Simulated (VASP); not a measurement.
Runs of VASP 6.6.1 on ZrS. The structure is that of space group F-43m (No. 216), or close to it. The cells are those of the table. 

| task | cell | gap on the mesh (eV) | pressure (GPa) |
| --- | --- | --- | --- |
| single point | a = 4.063 Å, angles 60.0°, 2 atoms | none | 0.0 |
| relaxation of cell and atoms | relaxed to 20 GPa from a = 3.967 Å, angles 60.0°, 2 atoms | none | 20.0 |
| relaxation of cell and atoms | relaxed to 30 GPa from a = 3.967 Å, angles 60.0°, 2 atoms | none | 30.0 |
| relaxation of cell and atoms | relaxed from a = 3.967 Å, angles 60.0°, 2 atoms | none | 0.0 |
| single point | a = 3.854 Å, angles 60.0°, 2 atoms | none | (a) |
| single point | a = 3.785 Å, angles 60.0°, 2 atoms | none | 30.1 |
| single point | a = 3.942 Å, angles 60.0°, 2 atoms | none | 10.0 |
| relaxation of cell and atoms | relaxed to 10 GPa from a = 3.967 Å, angles 60.0°, 2 atoms | none | 10.0 |

Alike in all rows: level PBE; potentials or basis VASP PAW PBE potentials, release 64 (Zr_sv, S); no spin polarisation; k mesh 7 × 7 × 7; cutoff (eV) 500; smearing methfessel-paxton 0.1 eV.

Question: Fill in the values left out.

Answer: (a) 20.1.

Caveats: the cell is relaxed towards a set pressure, so the run minimises the enthalpy, not the energy (at least some runs); the cell stands under pressure (at least some runs).

A k mesh can miss the band edges, and the runs leave out spin-orbit coupling on Zr.

A gap of «none» marks levels without a gap at the run's occupations.

Wall-clock times with 2 atoms in the input: PBE single point (4 runs), 10 to 15 s each; PBE cell relaxation (4 runs), 24 to 49 s each. They ran on one MPI rank of Intel Xeon Platinum 8559C (Emerald Rapids). Launch command: `mpirun -np 1 vasp_std > vasp.out`. The times give a sense of scale, and aren't a controlled comparison. The hosts were shared with other jobs, which can slow a run.
